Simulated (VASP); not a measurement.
# Zr3MoSeS (an interface model) in VASP: single point with PBEsol+D3(BJ)

Aim: the single point of Zr3MoSeS (an interface model) with PBEsol+D3(BJ).

Program: VASP 6.6.1. These are calculated values, not measurements. Logs are shortened: lines on timing, memory, paths and dates and some standing lists are left out, and cuts for length are marked.

## (1) The cell of the first run

The cell holds layers of an interface, 6 atoms: a = 3.176 Å, b = 3.176 Å, c = 25.129 Å, α = 90.00°, β = 90.00°, γ = 120.00°.

## (2) Single point, PBEsol+D3(BJ)

INCAR

```
PREC = Accurate
ENCUT = 400
EDIFF = 1E-6
ISMEAR = 1
SIGMA = 0.1
LREAL = F
LASPH = T
NELM = 120
ALGO = Normal
ISIF = 2
LWAVE = F
LCHARG = F
LDIPOL = T
IDIPOL = 3
DIPOL = 0.5 0.5 0.493
GGA = PS
IVDW = 12
NBANDS = 40
GGA_COMPAT = F
NELMDL = -8
```

KPOINTS

```
regular mesh
0
Gamma
  12 12 1
```

POSCAR

```
Zr3MoSeS
1.0
    3.1756097454      0.0000000000      0.0000000000
   -1.5878048727      2.7501587121      0.0000000000
    0.0000000000      0.0000000000     25.1291205147
Zr S Mo Se
3 1 1 1
Direct
    0.3333333333      0.6666666667      0.2785612810
    0.6666666667      0.3333333333      0.3731622159
    0.3333333333      0.6666666667      0.4754067543
    0.6666666667      0.3333333333      0.5448425562
    0.3333333333      0.6666666667      0.6099510257
    0.6666666667      0.3333333333      0.6772217753
```

Potentials or basis: VASP PAW PBE potentials, release 64 (Zr_sv, S, Mo_sv, Se).

Launch:

```console
$ cat potpaw_PBE.64/Zr_sv/POTCAR potpaw_PBE.64/S/POTCAR potpaw_PBE.64/Mo_sv/POTCAR potpaw_PBE.64/Se/POTCAR > POTCAR
$ mpirun -np 1 vasp_std > vasp.out
```

OUTCAR:

```text
PREC = Accurate
   ENCUT = 400
   EDIFF = 1E-6
   ISMEAR = 1
   LREAL = F
   LASPH = T
   NELM = 120
   ISIF = 2
   GGA = PS
   IVDW = 12
   NELMDL = -8
 IVDW          = 12

 ion  position               nearest neighbor table
   1  0.333  0.667  0.279-   2 3.00   2 3.00   2 3.00
   2  0.667  0.333  0.373-   1 3.00   1 3.00   1 3.00   3 3.16   3 3.16   3 3.16
   3  0.333  0.667  0.475-   4 2.53   4 2.53   4 2.53   2 3.16   2 3.16   2 3.16   5 3.38
   4  0.667  0.333  0.545-   5 2.46   5 2.46   5 2.46   3 2.53   3 2.53   3 2.53
   5  0.333  0.667  0.610-   4 2.46   4 2.46   4 2.46   6 2.49   6 2.49   6 2.49   3 3.38
   6  0.667  0.333  0.677-   5 2.49   5 2.49   5 2.49

  LATTYP: Found a hexagonal cell.
 ALAT       =     3.1756097454
 C/A-ratio  =     7.9131639368

  Lattice vectors:

 A1 = (   3.1756097454,   0.0000000000,   0.0000000000)
 A2 = (  -1.5878048727,   2.7501587121,   0.0000000000)
 A3 = (   0.0000000000,   0.0000000000,  25.1291205147)

Analysis of symmetry for initial positions (statically):
=====================================================================
 Subroutine PRICEL returns:
 Original cell was already a primitive cell.

 Routine SETGRP: Setting up the symmetry group for a
 hexagonal supercell.

 Subroutine GETGRP returns: Found  6 space group operations
 (whereof  6 operations were pure point group operations)
 out of a pool of 24 trial point group operations.

The static configuration has the point symmetry C_3v.

Analysis of symmetry for dynamics (positions and initial velocities):
=====================================================================
 Subroutine PRICEL returns:
 Original cell was already a primitive cell.

 Routine SETGRP: Setting up the symmetry group for a
 hexagonal supercell.

 Subroutine GETGRP returns: Found  6 space group operations
 (whereof  6 operations were pure point group operations)
 out of a pool of 24 trial point group operations.

The dynamic configuration has the point symmetry C_3v.

 Subroutine INISYM returns: Found  6 space group operations
 (whereof  6 operations are pure point group operations),
 and found     1 'primitive' translations

----------------------------------------------------------------------------------------

                                     Primitive cell

  volume of cell :     219.4634

  direct lattice vectors                    reciprocal lattice vectors
     3.175609745  0.000000000  0.000000000     0.314900155  0.181807689  0.000000000
    -1.587804873  2.750158712  0.000000000     0.000000000  0.363615378  0.000000000
     0.000000000  0.000000000 25.129120515     0.000000000  0.000000000  0.039794469

  length of vectors
     3.175609745  3.175609745 25.129120515     0.363615378  0.363615378  0.039794469

  position of ions in fractional coordinates (direct lattice)
     0.333333333  0.666666667  0.278561281
     0.666666667  0.333333333  0.373162216
     0.333333333  0.666666667  0.475406754
     0.666666667  0.333333333  0.544842556
     0.333333333  0.666666667  0.609951026
     0.666666667  0.333333333  0.677221775

  ion indices of the primitive-cell ions
   primitive index   ion index
                 1           1
                 2           2
                 3           3
                 4           4
                 5           5
                 6           6

----------------------------------------------------------------------------------------

 KPOINTS: regular mesh

Automatic generation of k-mesh.
 Grid dimensions read from file:
 generate k-points for:   12   12    1

 Generating k-lattice:

  Cartesian coordinates                     Fractional coordinates (reciprocal lattice)
     0.026241680  0.015150641  0.000000000     0.083333333  0.000000000  0.000000000
     0.000000000  0.030301282  0.000000000     0.000000000  0.083333333  0.000000000
     0.000000000  0.000000000  0.039794469     0.000000000  0.000000000  1.000000000

  Length of vectors
     0.030301282  0.030301282  0.039794469

  Shift w.r.t. Gamma in fractional coordinates (k-lattice)
     0.000000000  0.000000000  0.000000000

 Subroutine IBZKPT returns following result:
 ===========================================

 Found     19 irreducible k-points:

 Following reciprocal coordinates:
            Coordinates               Weight
  0.000000  0.000000  0.000000      1.000000
  0.083333 -0.000000  0.000000      6.000000
  0.166667 -0.000000  0.000000      6.000000
  0.250000 -0.000000  0.000000      6.000000
  0.333333  0.000000  0.000000      6.000000
  0.416667 -0.000000  0.000000      6.000000
[... 11 lines left out ...]
  0.333333  0.250000  0.000000     12.000000
  0.333333  0.333333  0.000000      2.000000
   k-points           NKPTS =     19   k-points in BZ     NKDIM =     19   number of bands    NBANDS=     40
   number of dos      NEDOS =    301   number of ions     NIONS =      6
   total plane-waves  NPLWV =  96768
   dimension x,y,z NGX =    24 NGY =   24 NGZ =  168
   dimension x,y,z NGXF=    48 NGYF=   48 NGZF=  336
   ions per type =               3   1   1   1
   NGX,Y,Z   is equivalent  to a cutoff of  12.56, 12.56, 11.11 a.u.
   NGXF,Y,Z  is equivalent  to a cutoff of  25.13, 25.13, 22.23 a.u.
 SYSTEM =  unknown system
   PREC   = accura    normal or accurate (medium, high low for compatibility)
   ISTART =      0    job   : 0-new  1-cont  2-samecut
   ICHARG =      2    charge: 1-file 2-atom 10-const
   ISPIN  =      1    spin polarized calculation?
   LNONCOLLINEAR =      F non collinear calculations
   LSORBIT =      F    spin-orbit coupling
   LASPH  =      T    aspherical Exc in radial PAW
   ENCUT  =  400.0 eV  29.40 Ry    5.42 a.u.   5.18  5.18 40.98*2*pi/ulx,y,z
   NELM   =    120;   NELMIN=  2; NELMDL= -8     # of ELM steps
   EDIFF  = 0.1E-05   stopping-criterion for ELM
   LREAL  =      F    real-space projection
   EDIFFG = 0.1E-04   stopping-criterion for IOM
   NSW    =      0    number of steps for IOM
   IBRION =     -1    ionic relax: 0-MD 1-quasi-New 2-CG
   NFREE  =      0    steps in history (QN), initial steepest desc. (CG)
   ISIF   =      2    stress and relaxation
   ISYM   =      2    0-nonsym 1-usesym 2-fastsym
   POTIM  = 0.5000    time-step for ionic-motion
   TEBEG  =    0.0;   TEEND  =   0.0 temperature during run
   PSTRESS=    0.0 pullay stress
   NELECT =      62.0000    total number of electrons
   NUPDOWN=      -1.0000    fix difference up-down
   EMIN   =  10.00;   EMAX   =-10.00  energy-range for DOS
   EFERMI =   0.00;   METHOD = LEGACY
   ISMEAR =     1;   SIGMA  =   0.10  broadening in eV -4-tet -1-fermi 0-gaus
   EFERMI_NEDOS =   21; number of points for ismear=-14 and -15
   IALGO  =     38    algorithm
   IMIX   =      4    mixing-type and parameters
     AMIX     =   0.40;   BMIX     =  1.00
     AMIX_MAG =   1.60;   BMIX_MAG =  1.00
  volume/ion in A,a.u.               =      36.58       246.84
  Fermi-wavevector in a.u.,A,eV,Ry     =   1.074199  2.029941 15.699805  1.153903
  Thomas-Fermi vector in A             =   2.210020
   LORBIT       =      0    0 simple, 1 ext, 2 COOP (PROOUT), +10 PAW based schemes
   GGA     = PS    functional components
   LHFCALC =     F    Hartree Fock is set to
   AEXX    =    0.0000 exact exchange contribution
   IVDW    =    12    specifies the selected vdW correction
   LEPSILON=     F    determine dielectric tensor
   LRPA    =     F    only Hartree local field effects (RPA)
 non-spin polarized calculation
 Methfessel and Paxton  Order N= 1 SIGMA  =   0.10
  energy-cutoff  :      400.00
  volume of cell :      219.46
 maximum number of plane-waves:      4018
 NGX is ok and might be reduce to    24
   NGX = 11   NGY = 11   NGZ = 81

 dipolmoment           0.000000      0.000000      0.596508 electrons x Angstroem

 number of electron      61.9999997 magnetization

 dipolmoment           0.000000      0.000000     -0.013559 electrons x Angstroem

 Free energy of the ion-electron system (eV)
  ---------------------------------------------------
  ext. energy  EPLUGINS =         0.00000000
  ---------------------------------------------------
  free energy    TOTEN  =       -49.19573328 eV

  energy without entropy =      -49.19355066  energy(sigma->0) =      -49.19500574

 E-fermi :   3.0129     XC(G=0):  -6.6105

 val. band max:        3.0000006829   @ k =   0.2500   0.0833   0.0000
 cond. band min:       3.0131725849   @ k =   0.0833  -0.0000   0.0000
 fundamental gap:      0.0131719020
 Fermi energy:         3.0129467523

 k-point     1 :       0.0000    0.0000    0.0000
  band No.  band energies     occupation
      1     -58.7377      2.00000
      2     -45.7334      2.00000
      3     -45.4516      2.00000
      4     -45.1930      2.00000
      5     -33.0685      2.00000
      6     -32.6723      2.00000
[... 32 lines left out ...]
     39       4.6877     -0.00000
     40       5.1716      0.00000

 k-point     2 :       0.0833   -0.0000    0.0000
  band No.  band energies     occupation
      1     -58.7351      2.00000
      2     -45.7258      2.00000
      3     -45.4438      2.00000
      4     -45.1869      2.00000
      5     -33.0631      2.00000
      6     -32.6987      2.00000
[... 32 lines left out ...]
     39       4.6794     -0.00000
     40       4.9135     -0.00000

 k-point     3 :       0.1667   -0.0000    0.0000
  band No.  band energies     occupation
      1     -58.7279      2.00000
      2     -45.7050      2.00000
      3     -45.4223      2.00000
      4     -45.1702      2.00000
      5     -33.0485      2.00000
      6     -32.7703      2.00000
[... 32 lines left out ...]
     39       4.8210     -0.00000
     40       4.9060     -0.00000

 k-point     4 :       0.2500   -0.0000    0.0000
  band No.  band energies     occupation
      1     -58.7181      2.00000
      2     -45.6763      2.00000
      3     -45.3928      2.00000
      4     -45.1475      2.00000
      5     -33.0284      2.00000
      6     -32.8672      2.00000
[... 32 lines left out ...]
     39       5.2026      0.00000
     40       5.2789      0.00000
[... 557 lines left out ...]
     39       5.7316      0.00000
     40       6.1732      0.00000

 k-point    18 :       0.3333    0.2500    0.0000
  band No.  band energies     occupation
      1     -58.6949      2.00000
      2     -45.6079      2.00000
      3     -45.3219      2.00000
      4     -45.0934      2.00000
      5     -32.9898      2.00000
      6     -32.9805      2.00000
[... 32 lines left out ...]
     39       6.0494      0.00000
     40       6.6913      0.00000

 k-point    19 :       0.3333    0.3333    0.0000
  band No.  band energies     occupation
      1     -58.6935      2.00000
      2     -45.6040      2.00000
      3     -45.3178      2.00000
      4     -45.0904      2.00000
      5     -32.9779      2.00000
      6     -32.9596      2.00000
[... 32 lines left out ...]
     39       6.2221      0.00000
     40       6.7854      0.00000

------------------------ aborting loop because EDIFF is reached ----------------------------------------

 vacuum level on the upper side and lower side of the slab       (xc-potential included)        -0.354        -0.078

 Edisp (eV)   -2.69607

 E8    (eV) :    -1.9086

  FORCE on cell =-STRESS in cart. coord.  units (eV):
  Direction    XX          YY          ZZ          XY          YZ          ZX
  --------------------------------------------------------------------------------------
  -------------------------------------------------------------------------------------
  Total       0.59315     0.59315    -0.00465     0.00000     0.00000     0.00000
  in kB       4.33025     4.33025    -0.03393     0.00000     0.00000     0.00000
  external pressure =        2.88 kB  Pullay stress =        0.00 kB

 VOLUME and BASIS-vectors are now :
 -----------------------------------------------------------------------------
  energy-cutoff  :      400.00
  volume of cell :      219.46
      direct lattice vectors                 reciprocal lattice vectors
     3.175609745  0.000000000  0.000000000     0.314900155  0.181807689  0.000000000
    -1.587804873  2.750158712  0.000000000     0.000000000  0.363615378  0.000000000
     0.000000000  0.000000000 25.129120515     0.000000000  0.000000000  0.039794469

 POSITION                                       TOTAL-FORCE (eV/Angst)
 -----------------------------------------------------------------------------------
     -0.00000      1.83344      7.00000         0.000000      0.000000     -0.010302
      1.58780      0.91672      9.37724         0.000000     -0.000000      0.000219
     -0.00000      1.83344     11.94655        -0.000000      0.000000     -0.025823
      1.58780      0.91672     13.69141        -0.000000      0.000000     -0.009160
     -0.00000      1.83344     15.32753         0.000000     -0.000000     -0.001580
      1.58780      0.91672     17.01799        -0.000000      0.000000      0.046646
 -----------------------------------------------------------------------------------
    total drift:                                0.000000     -0.000000      0.000556

  FREE ENERGIE OF THE ION-ELECTRON SYSTEM (eV)
  ---------------------------------------------------
  free  energy   TOTEN  =       -51.8918077986 eV

  energy  without entropy=      -51.8896251817  energy(sigma->0) =      -51.89108026

 vacuum level on the upper side and lower side of the slab         6.926         7.200
```

Wall time 6.1 min (1 thread of Intel Xeon 8481C, shared host); peak memory 0.36 GiB.

What came out:

| Item | Value |
| --- | --- |
| Free energy | -51.8918 eV |
| Largest force | 0.047 eV/Å |
| Band gap on the k mesh | zero (bands 31 and 32 overlap by 0.88 eV) |
| Dispersion energy per atom | -0.449 eV |

Forces in eV/Å, atoms in the order of the input:
```
Zr   0.000  0.000 -0.010
Zr   0.000  0.000  0.000
Zr   0.000  0.000 -0.026
S    0.000  0.000 -0.009
Mo   0.000  0.000 -0.002
Se   0.000  0.000  0.047
```

Levels at points of the mesh, in eV from the Fermi level:
```
           k point  band 28  band 29  band 30  band 31  band 32  band 33  band 34  band 35
(0.00, 0.00, 0.00)    -0.96    -0.39    -0.39    -0.06     0.67     0.81     0.81     1.20
(0.50, 0.00, 0.00)    -1.92    -1.58    -0.61     0.48     0.85     1.22     1.22     1.41
```

Caveat: the PAW data sets were made with another functional, which shifts forces and pressure a little.
